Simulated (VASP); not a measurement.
Crystal: GaN.

```
CELL_PARAMETERS angstrom
0.05324 2.23719 2.23134
2.26324 0.06025 2.22433
2.25041 2.21734 0.07309
ATOMIC_POSITIONS crystal
Ga 0.06101 0.06342 0.91722
N 0.68899 0.68658 0.83278
```

This cell differs from its parent crystal: all atoms moved at random, sigma 0.25 Å a component, cell strained at random, sigma 0.03.

| Item | Value |
| --- | --- |
| Program | VASP 6.6.1 |
| Task | relaxation of cell and atoms |
| Functional | r2SCAN |
| Potentials or basis | VASP PAW PBE potentials, release 64 (Ga_d, N) |
| Cutoff | 600 eV |
| k mesh | 8 × 8 × 8 |
| Occupations | gaussian, width 0.05 eV |
| Spin | no spin polarisation |

At the start: pressure 46.5 GPa; volume 10.73 Å³/atom.

Q: How do energy, volume and symmetry change on relaxing?

A: Over 18 steps the energy falls by 995.5 meV/atom and the volume is 11.44 Å³/atom (+6.6 %); space group F-43m (No. 216, to 0.05 Å).

The path:
```
step  energy change (eV)  largest force (eV/Å)  pressure (GPa)  volume (Å³)
   1              0.0000                5.4423           46.53        21.46
   2             -0.0629                2.0315          -23.38        31.66
   3             -1.2582                2.2008          -18.16        25.45
   4             -1.2773                2.3653          -15.77        25.07
   5             -1.2805                2.5595          -12.73        24.68
   6             -1.7745                1.3530            1.33        22.65
   7             -1.7755                1.4045            2.43        22.56
   8             -1.9265                0.5615            5.18        22.32
   9             -1.9323                0.2346            4.42        22.37
  10             -1.9733                0.1296           -2.39        23.16
  11             -1.9740                0.1000           -1.66        23.06
  12             -1.9853                0.0991            0.04        22.87
  13             -1.9860                0.1482            0.63        22.81
  14             -1.9902                0.1143            0.22        22.86
  15             -1.9902                0.1239            0.20        22.86
  16             -1.9908                0.0284           -0.23        22.91
  17             -1.9909                0.0285           -0.18        22.91
  18             -1.9910                0.0057            0.07        22.88
```

Final structure:
```
CELL_PARAMETERS angstrom
0.00151 2.25403 2.25247
2.25276 -0.00081 2.25259
2.25393 2.25081 -0.00339
ATOMIC_POSITIONS crystal
Ga 0.99998 0.99998 0.00005
N 0.75002 0.75002 0.74995
```

Caveat: the cell differs from its parent crystal (all atoms moved at random, sigma 0.25 Å a component, cell strained at random, sigma 0.03); the PAW data sets were made with another functional, which shifts forces and pressure a little.

Timing: the r2SCAN cell relaxation behind this (2 atoms in its input) took 47 min on one MPI rank of Intel Xeon 6975P-C (Granite Rapids). The command was `mpirun -np 1 vasp_std > vasp.out`. The host was shared with other jobs, which can slow a run.
